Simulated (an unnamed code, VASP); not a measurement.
Pt in VASP and in the unnamed code

```xyz
2
Lattice="2.7082 0.0000 0.0000 -1.3541 2.3454 0.0000 0.0000 0.0000 4.6774" Properties=species:S:1:pos:R:3 pbc="T T T"
Pt    1.2111    0.8295    3.5080
Pt    0.1430    1.5159    1.1693
```

Change from the starting cell: mode 1 frozen in at -0.143 Å and mode 2 at +0.048 Å (largest displacements).

Alike in both runs: task single point; functional LDA; k mesh 18 × 18 × 10; occupations gaussian, width 0.15 eV; no spin polarisation.

|  | VASP | unnamed code |
| --- | --- | --- |
| version | VASP 6.6.1 | unnamed code |
| potentials or method | VASP PAW LDA potentials, release 64 (Pt) | scalar-relativistic, plane waves, PAW |
| plane-wave cutoff (eV) | 520 | 420 |
| valence electrons in the cell | 20 | 36 |

|  | VASP | unnamed code | unnamed code less VASP |
| --- | --- | --- | --- |
| gap on the k mesh at the Fermi level (eV) | none | none | - |
| pressure (GPa) | 2.3 | 1.5 | -0.76 |
| traceless stress, the component that is largest in VASP (GPa) | 2.66 | 2.96 | +0.300 |
| rms of the force components (eV/Å) | 0.165 | 0.160 | -0.0048 |

LDA's correlation is that of Perdew and Zunger in VASP and of Perdew and Wang (1992) in the unnamed code. Atom by atom the forces differ by 0.006 eV/Å (rms over components). A gap of «none» marks a metal or a gap that the smearing closes. VASP's potentials hold 20 valence electrons a cell and the unnamed code's 36, so a difference there can come from the potentials and not from the codes.

Spin-orbit coupling is off throughout.

Cost of the runs:

|  | VASP | unnamed code |
| --- | --- | --- |
| wall time | not given | 20 s |
| run on | 1 core | 1 thread |
| processor | AMD EPYC 9R45 (Zen 5) | AMD EPYC 7R43 (Zen 3) |
| launch command | `mpirun -np 1 vasp_std > vasp.out` | `dft run input.yaml --threads 1 --pin off --max-ram 2048MiB --backend cpu --events-out ev --progress --plain --runs-dir out` |

Each time is that of a single run on a shared host, so it is rough. A time includes anything else that the run computed. The unnamed code was a development build.
